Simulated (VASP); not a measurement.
Write the native input for VASP 6.6.1 that does the following.

* Task: single point
* Functional: PBE
* Potentials or basis: VASP PAW PBE potentials, release 64 (Y_sv)
* Cutoff: 520 eV
* k mesh: 11 × 11 × 11
* Occupations: fermi-dirac, width 0.1 eV
* Spin: no spin polarisation
* Dipole correction: no
* Further INCAR settings: ALGO = Normal; EDIFF = 1e-06; NBANDS = 18

The structure of Y lies in POSCAR:

```
Y
1.0
    0.0000000000      2.7183112948      2.7183112948
    2.7183112948      0.0000000000      2.7183112948
    2.7183112948      2.7183112948      0.0000000000
Y
2
Direct
   -0.1250000000     -0.1250000000     -0.1250000000
    0.1250000000      0.1250000000      0.1250000000
```

This isn't the form of Y at room conditions, which is hcp.

These files were run (other wordings do the same):

INCAR

```
SYSTEM = Y
  ALGO = Normal
  EDIFF = 1E-6
  ENCUT = 520
  GGA = PE
  ISIF = 2
  ISMEAR = -1
  LASPH = .True.
  LCHARG = .True.
  LELF = .True.
  LREAL = .False.
  LVHAR = .True.
  LWAVE = .False.
  NBANDS = 18
  NELM = 60
  PREC = Accurate
  SIGMA = 0.1
```

KPOINTS

```
k-points
0
Gamma
  11 11 11
  0 0 0
```

Potentials or basis: VASP PAW PBE potentials, release 64 (Y_sv).

Command:

```bash
$ cat potpaw_PBE.64/Y_sv/POTCAR > POTCAR
$ mpirun -np 1 vasp_std > vasp.out
```

Results of the run:

The pressure is 42.0 GPa and the band gap on the k mesh is zero (bands 11 and 12 overlap by 1.15 eV).

Caveat: the cell stands under pressure.

Wall time 32 s on 1 thread of Intel Xeon 8481C, on a shared host, peak memory 0.2 GiB.
